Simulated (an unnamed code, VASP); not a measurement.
# Two plane-wave programs on Ir

```
CELL_PARAMETERS angstrom
0.00000 1.90545 1.90545
1.90545 0.00000 1.90545
1.90545 1.90545 0.00000
ATOMIC_POSITIONS crystal
Ir 0.00000 0.00000 0.00000
```

Alike in both runs: functional LDA; k mesh 18 × 18 × 18; occupations gaussian, width 0.1 eV; no spin polarisation.

The unnamed code relaxed the structure, and its values are those at the end. VASP's run is a single point on that final structure, the one shown.

|  | VASP | unnamed code |
| --- | --- | --- |
| version | VASP 6.6.1 | unnamed code |
| potentials or method | VASP PAW LDA potentials, release 64 (Ir), cutoff 500 eV | scalar-relativistic, plane waves, PAW |
| valence electrons in the cell | 9 | 17 |

```tsv
	VASP	unnamed code	unnamed code less VASP
gap on the k mesh at the Fermi level (eV)	none	none	-
pressure (GPa)	2.6	0.0	-2.58
```

LDA's correlation is that of Perdew and Zunger in VASP and of Perdew and Wang (1992) in the unnamed code. A gap of «none» marks a metal or a gap that the smearing closes. VASP's potentials hold 9 valence electrons a cell and the unnamed code's 17, so a difference there can come from the potentials and not from the codes.

Neither program's run includes spin-orbit coupling.

Cost of the runs:

|  | unnamed code | VASP |
| --- | --- | --- |
| wall time | 1.4 s | not given |
| run on | 8 threads | 1 core |
| processor | AMD EPYC 9R14 (Zen 4) | Intel Xeon 6975P-C (Granite Rapids) |
| launch command | `dft run input.yaml --threads 8 --pin off --max-ram 24576MiB --backend cpu --events-out ev --progress --plain --runs-dir out` | `mpirun -np 1 vasp_std > vasp.out` |

Each time is that of a single run on a shared host, so it is rough. The unnamed code's time covers its whole relaxation, of 5 steps. The unnamed code was a development build. These times show the scale of the cost.
